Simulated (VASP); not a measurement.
Write the native input for VASP 6.6.1 that does the following.

- Task: single point
- Functional: PBE
- Potentials or basis: VASP PAW PBE potentials, release 64 (Li_sv, Si, N)
- Cutoff: 520 eV
- k mesh: 12 × 12 × 12
- Occupations: gaussian, width 0.1 eV
- Spin: no spin polarisation
- Dipole correction: no
- Further INCAR settings: ALGO = Fast; EDIFF = 1e-06; NBANDS = 22

The structure of LiSi3N2 lies in POSCAR:

```
LiSi3N2
1.0
    2.3495911461      1.3565370807      5.0832399490
   -2.3495911461      1.3565370807      5.0832399490
    0.0000000000     -2.7130741614      5.0832399490
Li Si N
1 3 2
Direct
    0.0000000000      0.0000000000      0.0000000000
    0.0000000000      0.5000000000      0.0000000000
    0.5000000000      0.0000000000      0.0000000000
    0.0000000000      0.0000000000      0.5000000000
    0.7484921874      0.7484921874      0.7484921874
    0.2515078126      0.2515078126      0.2515078126
```

The cell was generated, and may not be a known phase.

One way to write it, as run:

INCAR

```
SYSTEM = LiSi3N2
PREC = Accurate
ENCUT = 520
EDIFF = 1E-6
ISMEAR = 0
SIGMA = 0.1
LREAL = .False.
LASPH = .True.
NELM = 60
ALGO = Fast
ISIF = 2
LWAVE = .False.
LCHARG = .False.
GGA = PE
NBANDS = 22
```

KPOINTS

```
regular mesh
0
Gamma
  12 12 12
  0 0 0
```

Potentials or basis: VASP PAW PBE potentials, release 64 (Li_sv, Si, N).

Launch:

```console
$ cat potpaw_PBE.64/Li_sv/POTCAR potpaw_PBE.64/Si/POTCAR potpaw_PBE.64/N/POTCAR > POTCAR
$ mpirun -np 1 vasp_std > vasp.out
```

It gave:

- Largest force: 0.036 eV/Å
- Band gap on the k mesh: zero (an odd number of electrons rules out a gap without spin polarisation)

Caveat: an odd number of electrons without spin polarisation forces a metal; a magnetic or distorted state may lie lower.

Run time: 43 min on 1 thread of Oxide Virtual Turin-like Processor, with other jobs on the host, peak memory 0.52 GiB.
